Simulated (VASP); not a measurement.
Write the native input for VASP 6.6.1 that does the following.

- Task: single point
- Functional: PBE
- Potentials or basis: VASP PAW PBE potentials, release 64 (Cu, Mo_sv)
- Cutoff: 600 eV
- k mesh: 5 × 5 × 3
- Occupations: gaussian, width 0.2 eV
- Spin: no spin polarisation
- Dipole correction: no
- Further INCAR settings: ALGO = Normal; EDIFF = 1e-06; NBANDS = 38

The structure of Cu3Mo2 lies in POSCAR:

```
Cu3Mo2
1.0
    3.3252021893      0.0000000000      0.0000000000
    0.0000000000      3.3252021893      0.0000000000
    0.0000000000      0.0000000000      6.6718300539
Cu Mo
3 2
Direct
    0.5000000000      0.0000000000      0.9632687497
    0.0000000000      0.5000000000      0.9632687497
    0.0000000000      0.0000000000      0.2422572150
    0.0000000000      0.0000000000      0.6375579939
    0.5000000000      0.5000000000      0.4636472117
```

The cell was generated, and may not be a known phase.

The input as run:

INCAR

```
SYSTEM = Cu3Mo2
PREC = Accurate
ENCUT = 600
EDIFF = 1E-6
ISMEAR = 0
SIGMA = 0.2
LREAL = .False.
LASPH = .True.
NELM = 120
ALGO = Normal
ISIF = 2
LWAVE = .False.
LCHARG = .True.
GGA = PE
LELF = .True.
LVHAR = .True.
NBANDS = 38
GGA_COMPAT = .False.
```

KPOINTS

```
regular mesh
0
Gamma
  5 5 3
  0 0 0
```

Potentials or basis: VASP PAW PBE potentials, release 64 (Cu, Mo_sv).

Command:

```sh
$ cat potpaw_PBE.64/Cu/POTCAR potpaw_PBE.64/Mo_sv/POTCAR > POTCAR
$ mpirun -np 1 vasp_std > vasp.out
```

Results of the run:

```
Pressure               : 0.1 GPa
Largest force          : 0.047 eV/Å
Band gap on the k mesh : zero (an odd number of electrons rules out a gap without spin polarisation)
```

Caveat: the k points lie up to 0.38 Å⁻¹ apart, too coarse for converged energies and pressures of a metal.

Run time: 52 s on 1 thread of Intel Xeon 8481C, on a shared host, peak memory 0.21 GiB.
